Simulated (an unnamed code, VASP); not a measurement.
Two plane-wave programs on HfSi

The input INCAR:

```
ALGO = Normal
EDIFF = 1E-6
ENCUT = 520
GGA = PS
ISIF = 2
ISMEAR = 0
LASPH = True
LCHARG = False
LREAL = False
LWAVE = False
NBANDS = 38
NELM = 80
PREC = Accurate
SIGMA = 0.15
```

KPOINTS

```
k-points
0
Gamma
  6 10 8
```

The input POSCAR:

```
HfSi
1.0
    6.8218119282      0.0000000000      0.0000000000
    0.0000000000      3.7596398354      0.0000000000
    0.0000000000      0.0000000000      5.3577962285
Hf Si
4 4
Direct
    0.1755908222      0.2500000000      0.1264896848
    0.3244091778      0.7500000000      0.6264896848
    0.6755908222      0.2500000000      0.3735103152
    0.8244091778      0.7500000000      0.8735103152
    0.0430603597      0.2500000000      0.6402012503
    0.4569396403      0.7500000000      0.1402012503
    0.5430603597      0.2500000000      0.8597987497
    0.9569396403      0.7500000000      0.3597987497
```

Input for the unnamed code:

```yaml
crystal:
  lattice:
    - [6.8218119282, 0.0, 0.0]
    - [0.0, 3.7596398354, 0.0]
    - [0.0, 0.0, 5.3577962285]
  atoms:
    - { symbol: Hf, position: [0.1755908222, 0.25, 0.1264896848] }
    - { symbol: Hf, position: [0.3244091778, 0.75, 0.6264896848] }
    - { symbol: Hf, position: [0.6755908222, 0.25, 0.3735103152] }
    - { symbol: Hf, position: [0.8244091778, 0.75, 0.8735103152] }
    - { symbol: Si, position: [0.0430603597, 0.25, 0.6402012503] }
    - { symbol: Si, position: [0.4569396403, 0.75, 0.1402012503] }
    - { symbol: Si, position: [0.5430603597, 0.25, 0.8597987497] }
    - { symbol: Si, position: [0.9569396403, 0.75, 0.3597987497] }
basis:
  ecutwfc: 420
kpoints:
  mp_grid: { grid: [6, 10, 8] }
hamiltonian:
  xc: pbesol
scf:
  occupations: { method: gaussian, width: 0.15 }
output:
  forces: true
  stress: true
  eigenvalues: true
  write_density: true
  write_potential: true
  elf: true
  volumetric_format: npy
```

Change from the starting cell: strain +0.000 along x and y, +0.030 along z, atoms carried along.

Alike in both runs: task single point; functional PBEsol; k mesh 6 × 10 × 8; occupations gaussian, width 0.15 eV; no spin polarisation.

|  | VASP | unnamed code |
| --- | --- | --- |
| version | VASP 6.6.1 | unnamed code |
| potentials or method | VASP PAW PBE potentials, release 64 (Hf_pv, Si) | scalar-relativistic, plane waves, PAW |
| plane-wave cutoff (eV) | 520 | 420 |
| valence electrons in the cell | 56 | 120 |

The unnamed code gave:

- gap on the k mesh at the Fermi level (eV): none
- pressure (GPa): -4.4
- traceless stress, the component that is largest in VASP (GPa): -4.89
- rms of the force components (eV/Å): 0.073

Question: What did VASP give for the same quantities?

Answer: gap on the k mesh at the Fermi level (eV): none; pressure (GPa): -4.4; traceless stress, the component that is largest in VASP (GPa): -4.95; rms of the force components (eV/Å): 0.075.

VASP's potentials were made for PBE, not for PBEsol. Atom by atom the forces differ by 0.004 eV/Å (rms over components). A gap of «none» marks a metal or a gap that the smearing closes. The functional is the same, so the differences come from potentials, cutoffs and numerics. VASP's potentials hold 56 valence electrons a cell and the unnamed code's 120, so a difference there can come from the potentials and not from the codes.

Spin-orbit coupling is off throughout.

Cost of the runs:

|  | unnamed code | VASP |
| --- | --- | --- |
| wall time | 40 s | not given |
| run on | 2 threads | 1 core |
| processor | Intel Xeon Platinum 8259CL (Skylake/Cascade Lake) | AMD EPYC 7R43 (Zen 3) |
| launch command | `dft run input.yaml --threads 2 --pin off --max-ram 5120MiB --backend cpu --events-out ev --progress --plain --runs-dir out` | `mpirun -np 1 vasp_std > vasp.out` |

Each time is that of a single run on a host shared with other jobs, which can slow it. A run may also have computed things that aren't shown. The unnamed code was a development build. These times show the scale of the cost.
